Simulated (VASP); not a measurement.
A run of VASP 6.6.1:

File INCAR:

```
SYSTEM = SiO2
PREC = Accurate
ENCUT = 600
EDIFF = 1E-6
ISMEAR = 0
SIGMA = 0.05
LREAL = .False.
LASPH = .True.
NELM = 120
ALGO = Normal
ISIF = 2
LWAVE = .False.
LCHARG = .False.
GGA = PS
NBANDS = 34
GGA_COMPAT = .False.
```

Contents of KPOINTS:

```
Automatic mesh
0
Gamma
  6 6 4
  0 0 0
```

File POSCAR:

```
SiO2
1.0
    5.0797170108      0.0000000000      0.0000000000
   -2.5398585054      4.3991639754      0.0000000000
    0.0000000000      0.0000000000      5.5590141059
Si O
3 6
Direct
    0.5000000000      0.0000000000      0.0032791352
    0.5000000000      0.5000000000      0.3328042611
    0.0000000000      0.5000000000      0.6639166036
    0.4337879729      0.1927843386      0.1988011933
    0.1843270491      0.4261500860      0.4616832572
    0.8114137800      0.1978629122      0.8395155495
    0.5662120271      0.8072156614      0.1988011933
    0.8156729509      0.5738499140      0.4616832572
    0.1885862200      0.8021370878      0.8395155495
```

Potentials or basis: VASP PAW PBE potentials, release 64 (Si, O).

The run is started by

```console
$ cat potpaw_PBE.64/Si/POTCAR potpaw_PBE.64/O/POTCAR > POTCAR
$ mpirun -np 1 vasp_std > vasp.out
```

Hardware: 1 thread of Oxide Virtual Turin-like Processor, with other jobs on the host.

Q: Estimate the wall time of this run.

A: Run time: 8 min on 1 thread of Oxide Virtual Turin-like Processor, on a shared host, peak memory 0.38 GiB. Counts: scf iterations 16, k points 60.
